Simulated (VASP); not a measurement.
A run of VASP 6.6.1 is set up as follows.

INCAR

```
ALGO = Normal
EDIFF = 1E-6
ENCUT = 500
GGA = PE
GGA_COMPAT = F
ISIF = 2
ISMEAR = 0
LASPH = T
LCHARG = F
LREAL = F
LWAVE = F
NBANDS = 30
NELM = 120
PREC = Accurate
SIGMA = 0.2
```

The input KPOINTS:

```
k-points
0
Gamma
  5 5 5
```

Contents of POSCAR:

```
BiP3S2
1.0
   -2.2575477169      2.2575477169      6.1468637953
    2.2575477169     -2.2575477169      6.1468637953
    2.2575477169      2.2575477169     -6.1468637953
Bi P S
1 3 2
Direct
    0.0000000000      0.0000000000      0.0000000000
    0.7500000000      0.2500000000      0.5000000000
    0.5000000000      0.5000000000      0.0000000000
    0.2500000000      0.7500000000      0.5000000000
    0.6987274358      0.6987274358      0.0000000000
    0.3012725642      0.3012725642      0.0000000000
```

Potentials or basis: VASP PAW PBE potentials, release 64 (Bi_d, P, S).

Command:

```bash
$ cat potpaw_PBE.64/Bi_d/POTCAR potpaw_PBE.64/P/POTCAR potpaw_PBE.64/S/POTCAR > POTCAR
$ mpirun -np 1 vasp_std > vasp.out
```

Problem. What does it give for the band gap on the k mesh?

Solution. Zero (bands 21 and 22 overlap by 0.76 eV).

Problem. Predict the largest force.

Solution. 0.036 eV/Å.

Forces in eV/Å, atoms in the order of the input:
```
Bi   0.000  0.000  0.000
P    0.000  0.000  0.000
P    0.000  0.000  0.000
P    0.000  0.000  0.000
S    0.000  0.000  0.036
S    0.000  0.000 -0.036
```

Caveat: spin-orbit coupling is left out, which moves the levels of the heavy elements.

Run time: the PBE single point behind this (6 atoms in its input) took 75 s (wall time) on one MPI rank of Intel Xeon 8481C. The host was shared with other jobs, which can slow a run.
